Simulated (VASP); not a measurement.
# Cd2SeS (Pmn2_1) in VASP: settings compared

Cd2SeS is run at these levels: r2SCAN, PBEsol; tasks: single point.

All numbers are computed with VASP 6.6.1; they aren't measurements. Logs are shortened: lines on timing, memory, paths and dates and some standing lists are left out, and cuts for length are marked.

## Step 1: The cell of the first run

The structure is orthorhombic, space group Pmn2_1 (No. 31). The conventional cell has a = 4.124 Å, b = 7.476 Å, c = 6.711 Å, α = 90.00°, β = 90.00°, γ = 90.00°. Cd (site symmetry m) has 3 S at 2.51 to 2.52 Å and 1 Se at 2.63 Å within 3.3 Å. Within 3.3 Å of Cd (site symmetry m) lie 1 S at 2.51 Å and 3 Se at 2.61 Å. Within 3.3 Å of S (site symmetry m) lie 4 Cd at 2.51 to 2.52 Å. Within 3.4 Å of Se (site symmetry m) lie 4 Cd at 2.61 to 2.63 Å.

## Step 2: Single point, r2SCAN

POSCAR

```
Cd2SeS
1.0
    0.0000000000      0.0000000000      6.7106280000
    4.1235010000      0.0000000000      0.0000000000
    0.0000000000      7.4755910000      0.0000000000
Cd S Se
4 2 2
Direct
    0.5068100000      0.5000000000      0.1616770000
    0.4871860000      0.0000000000      0.6418920000
    0.0067650000      0.0000000000      0.3079030000
    0.9872340000      0.5000000000      0.8276360000
    0.3812810000      0.0000000000      0.3195420000
    0.8813070000      0.5000000000      0.1499930000
    0.3767250000      0.5000000000      0.8304870000
    0.8766920000      0.0000000000      0.6390750000
```

INCAR.step1

```
  PREC = Accurate
  ENCUT = 440
  ISMEAR = -1
  SIGMA = 0.05
  LREAL = False
  LASPH = True
  NELM = 120
  NBANDS = 46
  GGA = PE
  ALGO = Normal
  EDIFF = 1E-5
  LWAVE = True
  LCHARG = False
  GGA_COMPAT = False
```

INCAR.step2

```
  PREC = Accurate
  ENCUT = 440
  EDIFF = 1E-6
  ISMEAR = -1
  SIGMA = 0.05
  LREAL = False
  LASPH = True
  NELM = 120
  ALGO = Normal
  ISIF = 2
  LWAVE = False
  LCHARG = True
  METAGGA = R2SCAN
  LMIXTAU = True
  LELF = True
  LVHAR = True
  NBANDS = 46
  ISTART = 1
  GGA_COMPAT = False
```

KPOINTS

```
Automatic mesh
0
Gamma
  3 4 2
```

Potentials or basis: VASP PAW PBE potentials, release 64 (Cd, S, Se).

Command:

```sh
$ cat potpaw_PBE.64/Cd/POTCAR potpaw_PBE.64/S/POTCAR potpaw_PBE.64/Se/POTCAR > POTCAR
$ cp INCAR.step1 INCAR
$ mpirun -np 1 vasp_std > vasp.out
$ cp INCAR.step2 INCAR
$ mpirun -np 1 vasp_std > vasp.out
```

OUTCAR:

```text
PREC = Accurate
   ENCUT = 440
   EDIFF = 1E-6
   ISMEAR = -1
   LREAL = False
   LASPH = True
   NELM = 120
   ISIF = 2
   METAGGA = R2SCAN
   ISTART = 1

 ion  position               nearest neighbor table
   1  0.507  0.500  0.162-   6 2.51   5 2.52   5 2.52   7 2.63
   2  0.487  0.000  0.642-   5 2.51   7 2.61   7 2.61   8 2.61
   3  0.007  0.000  0.308-   5 2.51   6 2.52   6 2.52   8 2.63
   4  0.987  0.500  0.828-   6 2.51   8 2.61   8 2.61   7 2.61
   5  0.381  0.000  0.320-   2 2.51   3 2.51   1 2.52   1 2.52
   6  0.881  0.500  0.150-   4 2.51   1 2.51   3 2.52   3 2.52
   7  0.377  0.500  0.830-   2 2.61   2 2.61   4 2.61   1 2.63
   8  0.877  0.000  0.639-   4 2.61   4 2.61   2 2.61   3 2.63

  LATTYP: Found a simple orthorhombic cell.
 ALAT       =     4.1235010000
 B/A-ratio  =     1.6274103001
 C/A-ratio  =     1.8129232902

  Lattice vectors:

 A1 = (  -4.1235010000,   0.0000000000,   0.0000000000)
 A2 = (   0.0000000000,   0.0000000000,   6.7106280000)
 A3 = (   0.0000000000,   7.4755910000,   0.0000000000)

Analysis of symmetry for initial positions (statically):
=====================================================================
 Subroutine PRICEL returns:
 Original cell was already a primitive cell.

 Routine SETGRP: Setting up the symmetry group for a
 simple orthorhombic supercell.

 Subroutine GETGRP returns: Found  2 space group operations
 (whereof  2 operations were pure point group operations)
 out of a pool of  8 trial point group operations.

The static configuration has the point symmetry C_1h.

Analysis of symmetry for dynamics (positions and initial velocities):
=====================================================================
 Subroutine PRICEL returns:
 Original cell was already a primitive cell.

 Routine SETGRP: Setting up the symmetry group for a
 simple orthorhombic supercell.

 Subroutine GETGRP returns: Found  2 space group operations
 (whereof  2 operations were pure point group operations)
 out of a pool of  8 trial point group operations.

The dynamic configuration has the point symmetry C_1h.

 Subroutine INISYM returns: Found  2 space group operations
 (whereof  2 operations are pure point group operations),
 and found     1 'primitive' translations

----------------------------------------------------------------------------------------

                                     Primitive cell

  volume of cell :     206.8592

  direct lattice vectors                    reciprocal lattice vectors
     0.000000000  0.000000000  6.710628000     0.000000000  0.000000000  0.149017350
     4.123501000  0.000000000  0.000000000     0.242512370  0.000000000  0.000000000
     0.000000000  7.475591000  0.000000000     0.000000000  0.133768688  0.000000000

  length of vectors
     6.710628000  4.123501000  7.475591000     0.149017350  0.242512370  0.133768688

  position of ions in fractional coordinates (direct lattice)
     0.506810000  0.500000000  0.161677000
     0.487186000  0.000000000  0.641892000
     0.006765000  0.000000000  0.307903000
     0.987234000  0.500000000  0.827636000
     0.381281000  0.000000000  0.319542000
     0.881307000  0.500000000  0.149993000
     0.376725000  0.500000000  0.830487000
     0.876692000  0.000000000  0.639075000

  ion indices of the primitive-cell ions
   primitive index   ion index
                 1           1
                 2           2
                 3           3
                 4           4
                 5           5
                 6           6
                 7           7
                 8           8

----------------------------------------------------------------------------------------

 KPOINTS: Automatic mesh

Automatic generation of k-mesh.
 Grid dimensions read from file:
 generate k-points for:    3    4    2

 Generating k-lattice:

  Cartesian coordinates                     Fractional coordinates (reciprocal lattice)
     0.000000000  0.000000000  0.049672450     0.333333333  0.000000000  0.000000000
     0.060628092  0.000000000  0.000000000     0.000000000  0.250000000  0.000000000
     0.000000000  0.066884344  0.000000000     0.000000000  0.000000000  0.500000000

  Length of vectors
     0.049672450  0.060628092  0.066884344

  Shift w.r.t. Gamma in fractional coordinates (k-lattice)
     0.000000000  0.000000000  0.000000000

 Subroutine IBZKPT returns following result:
 ===========================================

 Found     12 irreducible k-points:

 Following reciprocal coordinates:
            Coordinates               Weight
  0.000000  0.000000  0.000000      1.000000
  0.333333  0.000000  0.000000      2.000000
  0.000000  0.250000  0.000000      2.000000
  0.333333  0.250000  0.000000      4.000000
  0.000000  0.500000  0.000000      1.000000
  0.333333  0.500000  0.000000      2.000000
  0.000000  0.000000  0.500000      1.000000
  0.333333  0.000000  0.500000      2.000000
  0.000000  0.250000  0.500000      2.000000
  0.333333  0.250000  0.500000      4.000000
  0.000000  0.500000  0.500000      1.000000
  0.333333  0.500000  0.500000      2.000000
   k-points           NKPTS =     12   k-points in BZ     NKDIM =     12   number of bands    NBANDS=     46
   number of dos      NEDOS =    301   number of ions     NIONS =      8
   total plane-waves  NPLWV =  72576
   dimension x,y,z NGX =    48 NGY =   28 NGZ =   54
   dimension x,y,z NGXF=    96 NGYF=   56 NGZF=  108
   ions per type =               4   2   2
   NGX,Y,Z   is equivalent  to a cutoff of  11.89, 11.29, 12.01 a.u.
   NGXF,Y,Z  is equivalent  to a cutoff of  23.78, 22.58, 24.02 a.u.
 SYSTEM =  unknown system
   PREC   = accura    normal or accurate (medium, high low for compatibility)
   ISTART =      1    job   : 0-new  1-cont  2-samecut
   ICHARG =      0    charge: 1-file 2-atom 10-const
   ISPIN  =      1    spin polarized calculation?
   LNONCOLLINEAR =      F non collinear calculations
   LSORBIT =      F    spin-orbit coupling
   LASPH  =      T    aspherical Exc in radial PAW
   ENCUT  =  440.0 eV  32.34 Ry    5.69 a.u.  11.48  7.05 12.79*2*pi/ulx,y,z
   NELM   =    120;   NELMIN=  2; NELMDL=  0     # of ELM steps
   EDIFF  = 0.1E-05   stopping-criterion for ELM
   LREAL  =      F    real-space projection
   EDIFFG = 0.1E-04   stopping-criterion for IOM
   NSW    =      0    number of steps for IOM
   IBRION =     -1    ionic relax: 0-MD 1-quasi-New 2-CG
   NFREE  =      0    steps in history (QN), initial steepest desc. (CG)
   ISIF   =      2    stress and relaxation
   ISYM   =      2    0-nonsym 1-usesym 2-fastsym
   POTIM  = 0.5000    time-step for ionic-motion
   TEBEG  =    0.0;   TEEND  =   0.0 temperature during run
   PSTRESS=    0.0 pullay stress
   NELECT =      72.0000    total number of electrons
   NUPDOWN=      -1.0000    fix difference up-down
   EMIN   =  10.00;   EMAX   =-10.00  energy-range for DOS
   EFERMI =   0.00;   METHOD = LEGACY
   ISMEAR =    -1;   SIGMA  =   0.05  broadening in eV -4-tet -1-fermi 0-gaus
   EFERMI_NEDOS =   21; number of points for ismear=-14 and -15
   IALGO  =     38    algorithm
   IMIX   =      4    mixing-type and parameters
     AMIX     =   0.40;   BMIX     =  1.00
     AMIX_MAG =   1.60;   BMIX_MAG =  1.00
  volume/ion in A,a.u.               =      25.86       174.49
  Fermi-wavevector in a.u.,A,eV,Ry     =   1.151580  2.176170 18.043178  1.326136
  Thomas-Fermi vector in A             =   2.288237
   LORBIT       =      0    0 simple, 1 ext, 2 COOP (PROOUT), +10 PAW based schemes
   METAGGA = R2SCAN    functional components
   LHFCALC =     F    Hartree Fock is set to
   AEXX    =    0.0000 exact exchange contribution
   IVDW    =     0    specifies the selected vdW correction
   LEPSILON=     F    determine dielectric tensor
   LRPA    =     F    only Hartree local field effects (RPA)
 non-spin polarized calculation
  energy-cutoff  :      440.00
  volume of cell :      206.86
 maximum number of plane-waves:      4364
 NGX is ok and might be reduce to    48
   NGX = 23   NGY = 15   NGZ = 25

 number of electron      71.9999982 magnetization

 Free energy of the ion-electron system (eV)
  ---------------------------------------------------
  ext. energy  EPLUGINS =         0.00000000
  ---------------------------------------------------
  free energy    TOTEN  =      -130.99497295 eV

  energy without entropy =     -130.99497259  energy(sigma->0) =     -130.99497277

 E-fermi :   1.8463     XC(G=0):  -9.6801

 val. band max:        1.2080979200   @ k =   0.0000   0.0000   0.0000
 cond. band min:       2.4802358563   @ k =   0.0000   0.0000   0.0000
 fundamental gap:      1.2721379362
 Fermi energy:         1.8463362502

 k-point     1 :       0.0000    0.0000    0.0000
  band No.  band energies     occupation
      1     -12.0613      2.00000
      2     -11.6456      2.00000
      3     -11.6240      2.00000
      4     -11.4552      2.00000
      5      -7.1294      2.00000
      6      -7.1287      2.00000
[... 38 lines left out ...]
     45       8.2431      0.00000
     46       8.5505      0.00000

 k-point     2 :       0.3333    0.0000    0.0000
  band No.  band energies     occupation
      1     -11.9500      2.00000
      2     -11.7385      2.00000
      3     -11.5776      2.00000
      4     -11.4953      2.00000
      5      -7.1017      2.00000
      6      -7.1007      2.00000
[... 38 lines left out ...]
     45       7.9048      0.00000
     46       8.2760      0.00000

 k-point     3 :       0.0000    0.2500    0.0000
  band No.  band energies     occupation
      1     -11.9094      2.00000
      2     -11.6060      2.00000
      3     -11.5435      2.00000
      4     -11.4354      2.00000
      5      -7.0735      2.00000
      6      -7.0613      2.00000
[... 430 lines left out ...]
     45       8.1648      0.00000
     46       8.1652      0.00000

 k-point    12 :       0.3333    0.5000    0.5000
  band No.  band energies     occupation
      1     -11.6333      2.00000
      2     -11.6333      2.00000
      3     -11.4460      2.00000
      4     -11.4459      2.00000
      5      -7.0186      2.00000
      6      -7.0186      2.00000
[... 38 lines left out ...]
     45       8.7802      0.00000
     46       8.7803      0.00000

------------------------ aborting loop because EDIFF is reached ----------------------------------------

  FORCE on cell =-STRESS in cart. coord.  units (eV):
  Direction    XX          YY          ZZ          XY          YZ          ZX
  --------------------------------------------------------------------------------------
  -------------------------------------------------------------------------------------
  Total        4.3698770      2.4076450      4.5524398      0.0000000     -0.0004795      0.0000000
  in kB       33.8458168     18.6478273     35.2598121      0.0000000     -0.0037139      0.0000000
  external PRESSURE =      29.2511521 kB  Pullay stress =       0.0000000 kB

 VOLUME and BASIS-vectors are now :
 -----------------------------------------------------------------------------
  energy-cutoff  :      440.00
  volume of cell :      206.86
      direct lattice vectors                 reciprocal lattice vectors
     0.000000000  0.000000000  6.710628000     0.000000000  0.000000000  0.149017350
     4.123501000  0.000000000  0.000000000     0.242512370  0.000000000  0.000000000
     0.000000000  7.475591000  0.000000000     0.000000000  0.133768688  0.000000000

 POSITION                                       TOTAL-FORCE (eV/Angst)
 -----------------------------------------------------------------------------------
      2.06175      1.20863      3.40101         0.000000     -0.029758     -0.008818
      0.00000      4.79852      3.26932         0.000000      0.002098     -0.003914
      0.00000      2.30176      0.04540         0.000000      0.028880     -0.008461
      2.06175      6.18707      6.62496         0.000000     -0.002258     -0.004320
      0.00000      2.38877      2.55863         0.000000      0.010051     -0.002655
      2.06175      1.12129      5.91412         0.000000     -0.009631     -0.002561
      2.06175      6.20838      2.52806         0.000000      0.037082      0.015314
      0.00000      4.77746      5.88315         0.000000     -0.036464      0.015415
 -----------------------------------------------------------------------------------
    total drift:                               -0.000000     -0.001678      0.004937

  FREE ENERGIE OF THE ION-ELECTRON SYSTEM (eV)
  ---------------------------------------------------
  free  energy   TOTEN  =      -130.9949729519 eV

  energy  without entropy=     -130.9949725912  energy(sigma->0) =     -130.99497277
```

Run time: 10 min. Hardware: 1 thread of Intel Xeon 8259CL, shared host; peak memory 0.33 GiB.

Results:

```
Free energy            : -130.9950 eV
Pressure               : 2.9 GPa
Largest force          : 0.040 eV/Å
Band gap on the k mesh : 1.27 eV
```

Forces on the atoms (eV/Å):
```
Cd   0.000 -0.030 -0.009
Cd   0.000  0.002 -0.004
Cd   0.000  0.029 -0.008
Cd   0.000 -0.002 -0.004
S    0.000  0.010 -0.003
S    0.000 -0.010 -0.003
Se   0.000  0.037  0.015
Se   0.000 -0.036  0.015
```

Stress tensor (GPa, compression positive):
```
3.38 0.00 0.00
0.00 1.86 0.00
0.00 0.00 3.53
```

Caveat: the k points lie up to 0.42 Å⁻¹ apart; the PAW data sets were made with another functional, which shifts forces and pressure a little.

## Step 3: Single point, PBEsol

INCAR

```
SYSTEM = Cd2SeS
ALGO = Normal
EDIFF = 1E-6
ENCUT = 400
GGA = PS
GGA_COMPAT = .False.
ISIF = 2
ISMEAR = -1
LASPH = .True.
LCHARG = .False.
LREAL = .False.
LWAVE = .False.
NBANDS = 46
NELM = 120
PREC = Accurate
SIGMA = 0.05
```

KPOINTS

```
k-points
0
Gamma
  4 6 4
  0 0 0
```

POSCAR, as its differences from that of step 2:

```diff
@@ -4,3 +4,3 @@
     4.1235010000      0.0000000000      0.0000000000
-    0.0000000000      7.4755910000      0.0000000000
+    0.0000000000      7.4755909359      0.0000000000
 Cd S Se
```

Potentials or basis: VASP PAW PBE potentials, release 64 (Cd, S, Se).

Command:

```sh
$ cat potpaw_PBE.64/Cd/POTCAR potpaw_PBE.64/S/POTCAR potpaw_PBE.64/Se/POTCAR > POTCAR
$ mpirun -np 1 vasp_std > vasp.out
```

OUTCAR:

```text
SYSTEM = Cd2SeS
   EDIFF = 1E-6
   ENCUT = 400
   GGA = PS
   ISIF = 2
   ISMEAR = -1
   LASPH = .True.
   LREAL = .False.
   NELM = 120
   PREC = Accurate

 ion  position               nearest neighbor table
   1  0.507  0.500  0.162-   6 2.51   5 2.52   5 2.52   7 2.63
   2  0.487  0.000  0.642-   5 2.51   7 2.61   7 2.61   8 2.61
   3  0.007  0.000  0.308-   5 2.51   6 2.52   6 2.52   8 2.63
   4  0.987  0.500  0.828-   6 2.51   8 2.61   8 2.61   7 2.61
   5  0.381  0.000  0.320-   2 2.51   3 2.51   1 2.52   1 2.52
   6  0.881  0.500  0.150-   4 2.51   1 2.51   3 2.52   3 2.52
   7  0.377  0.500  0.830-   2 2.61   2 2.61   4 2.61   1 2.63
[... 1390 lines left out ...]
  Total        1.8012125      0.0259953      2.2292668      0.0000000     -0.0001188      0.0000000
  in kB       13.9508523      0.2013401     17.2662426      0.0000000     -0.0009203      0.0000000
  external PRESSURE =      10.4728117 kB  Pullay stress =       0.0000000 kB

 VOLUME and BASIS-vectors are now :
 -----------------------------------------------------------------------------
  energy-cutoff  :      400.00
  volume of cell :      206.86
      direct lattice vectors                 reciprocal lattice vectors
     0.000000000  0.000000000  6.710628000     0.000000000  0.000000000  0.149017350
     4.123501000  0.000000000  0.000000000     0.242512370  0.000000000  0.000000000
     0.000000000  7.475590936  0.000000000     0.000000000  0.133768689  0.000000000

 POSITION                                       TOTAL-FORCE (eV/Angst)
 -----------------------------------------------------------------------------------
      2.06175      1.20863      3.40101         0.000000     -0.003684     -0.003326
      0.00000      4.79852      3.26932         0.000000      0.003929      0.000345
      0.00000      2.30176      0.04540         0.000000      0.003275     -0.002712
      2.06175      6.18707      6.62496         0.000000     -0.003687      0.000002
      0.00000      2.38877      2.55863         0.000000      0.000814     -0.000952
      2.06175      1.12129      5.91412         0.000000     -0.000752     -0.000993
      2.06175      6.20838      2.52806         0.000000      0.008212      0.003763
      0.00000      4.77746      5.88315         0.000000     -0.008108      0.003872
 -----------------------------------------------------------------------------------
    total drift:                               -0.000000      0.000221      0.003229

  FREE ENERGIE OF THE ION-ELECTRON SYSTEM (eV)
  ---------------------------------------------------
  free  energy   TOTEN  =       -25.8816474084 eV

  energy  without entropy=      -25.8816202044  energy(sigma->0) =      -25.88163381
```

stdout:

```text
POSCAR found type information on POSCAR CdS Se
 POSCAR found :  3 types and       8 ions
 scaLAPACK will be used
 -----------------------------------------------------------------------------
|                                                                             |
|                                                                             |
|     You enforced a specific xc type in the INCAR file but a different       |
|     I HOPE YOU KNOW WHAT YOU ARE DOING!                                     |
|                                                                             |
 -----------------------------------------------------------------------------

 LDA part: xc-table for (Slater+PW92), standard interpolation
 POSCAR, INCAR and KPOINTS ok, starting setup
 FFT: planning ... GRIDC
 FFT: planning ... GRID_SOFT
 FFT: planning ... GRID
 WAVECAR not read
 entering main loop
```

Run time: 6.7 min. Hardware: 1 thread of Intel Xeon 8259CL, shared host; peak memory 0.38 GiB.

What came out:

- Free energy: -25.8816 eV
- Pressure: 1.0 GPa
- Largest force: 0.009 eV/Å
- Band gap on the k mesh: 0.67 eV

Forces in eV/Å, atoms in the order of the input:
```
Cd   0.000 -0.004 -0.003
Cd   0.000  0.004  0.000
Cd   0.000  0.003 -0.003
Cd   0.000 -0.004  0.000
S    0.000  0.001 -0.001
S    0.000 -0.001 -0.001
Se   0.000  0.008  0.004
Se   0.000 -0.008  0.004
```

Caveat: semilocal functionals underestimate gaps, and a narrow one can read as zero; the PAW data sets were made with another functional, which shifts forces and pressure a little.
